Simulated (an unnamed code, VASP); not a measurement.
**One calculation of Al, two programs**

```
Al
1.0
     0.00000    2.02481    2.02481
     2.02481    0.00000    2.02481
     2.02481    2.02481    0.00000
Al
1
Direct
  0.00000 0.00000 0.00000
```

Alike in both runs: task single point; functional HSE06; k mesh 14 × 14 × 14; occupations gaussian, width 0.05 eV; no spin polarisation.

```csv
,VASP,unnamed code
version,VASP 6.6.1,unnamed code
potentials or method,"VASP PAW PBE potentials, release 64 (Al)","scalar-relativistic, plane waves, PAW"
plane-wave cutoff (eV),520,420
valence electrons in the cell,3,3
```

|  | VASP | unnamed code | unnamed code less VASP |
| --- | --- | --- | --- |
| gap on the k mesh at the Fermi level (eV) | none | none | - |
| pressure (GPa) | -1.8 | -1.8 | -0.06 |

A gap of «none» marks a metal or a gap that the smearing closes. The unnamed code's warnings: filled band counts differ across k points, stress exchange threshold loose, stress scf threshold loose.

How long it took:

- unnamed code: 30 s of wall time on 2 threads of an AMD EPYC 7R43 (Zen 3), started by `dft run input.yaml --threads 2 --pin off --max-ram 4096MiB --backend cpu --events-out ev --progress --plain --runs-dir out`.

Each time is that of a single run on a shared host, so it is rough. A time includes anything else that the run computed. The unnamed code was a development build. These times show the scale of the cost.
